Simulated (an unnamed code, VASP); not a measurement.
# Si16O: VASP beside the unnamed code

```xyz
17
Lattice="0.0000 5.4300 5.4300 5.4300 0.0000 5.4300 5.4300 5.4300 0.0000" Properties=species:S:1:pos:R:3 pbc="T T T"
Si   -0.0103   -0.0218    0.0009
Si    1.3377    1.0534    1.5457
Si    3.0199    2.7325   -0.1903
Si    4.0929    4.0795    1.3571
Si    2.6378   -0.2688    2.9535
Si    3.9998    1.2792    4.0961
Si    5.3571    2.6125    2.7086
Si    6.6638    3.8242    4.2472
Si    0.2495    2.8412    2.5387
Si    1.4598    4.1471    4.0794
Si    2.7943    5.5025    2.6913
Si    4.3443    6.8643    3.8318
Si    2.7271    2.7183    5.4468
Si    4.0647    4.0945    6.8039
Si    5.4104    5.4383    5.4125
Si    6.7860    6.7759    6.7704
O     2.7261    6.7717    6.1046
```

Alike in both runs: functional PBE; k mesh 2 × 2 × 2; occupations gaussian, width 0.02 eV; collinear spin.

The unnamed code relaxed the structure, and its values are those at the end. VASP's run is a single point on that final structure, the one shown.

|  | VASP | unnamed code |
| --- | --- | --- |
| version | VASP 6.6.1 | unnamed code |
| potentials or method | VASP PAW PBE potentials, release 64 (Si, O) | scalar-relativistic, plane waves, PAW |
| plane-wave cutoff (eV) | 520 | 420 |
| valence electrons in the cell | 70 | 70 |

The unnamed code gave:

- rms of the force components (eV/Å): 0.003
- net moment per atom (μB): 0.00

Problem. Which values does VASP return?

Solution. rms of the force components (eV/Å): 0.012; net moment per atom (μB): 0.00.

The unnamed code's warnings: filled band counts differ across k points, seeded moment not kept.

The k mesh is coarse, so the values compare programs but aren't converged.

Run times:

- unnamed code: 65 s of wall time on 2 threads of an Arm Neoverse V2, started by `dft run input.yaml --threads 2 --pin off --max-ram 5120MiB --backend cpu --events-out ev --progress --plain --runs-dir out`.

Each time is that of a single run on a shared host, so it is rough. The unnamed code's time covers its whole relaxation, of 10 steps. The unnamed code was a development build. These times show the scale of the cost.
